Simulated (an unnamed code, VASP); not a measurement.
One calculation of Ni, two programs

```xyz
1
Lattice="0.0000 1.7292 1.7292 1.7292 0.0000 1.7292 1.7292 1.7292 0.0000" Properties=species:S:1:pos:R:3 pbc="T T T"
Ni    1.7292    1.7292    1.7292
```

Alike in both runs: functional PBEsol; k mesh 8 × 8 × 8; occupations gaussian, width 0.1 eV; no spin polarisation.

The unnamed code relaxed the structure, and its values are those at the end. VASP's run is a single point on that final structure, the one shown.

```csv
,VASP,unnamed code
version,VASP 6.6.1,unnamed code
potentials or method,"VASP PAW PBE potentials, release 64 (Ni)","scalar-relativistic, plane waves, PAW"
plane-wave cutoff (eV),600,420
valence electrons in the cell,10,18
```

|  | VASP | unnamed code | unnamed code less VASP |
| --- | --- | --- | --- |
| gap on the k mesh at the Fermi level (eV) | none | none | - |
| pressure (GPa) | 0.0 | 0.0 | -0.01 |

VASP's potentials were made for PBE, not for PBEsol. A gap of «none» marks a metal or a gap that the smearing closes. With one functional, cell and mesh, what is left measures potentials, basis and numerics. VASP's potentials hold 10 valence electrons a cell and the unnamed code's 18, so a difference there can come from the potentials and not from the codes.

The k mesh is coarse, so the values compare programs but aren't converged.
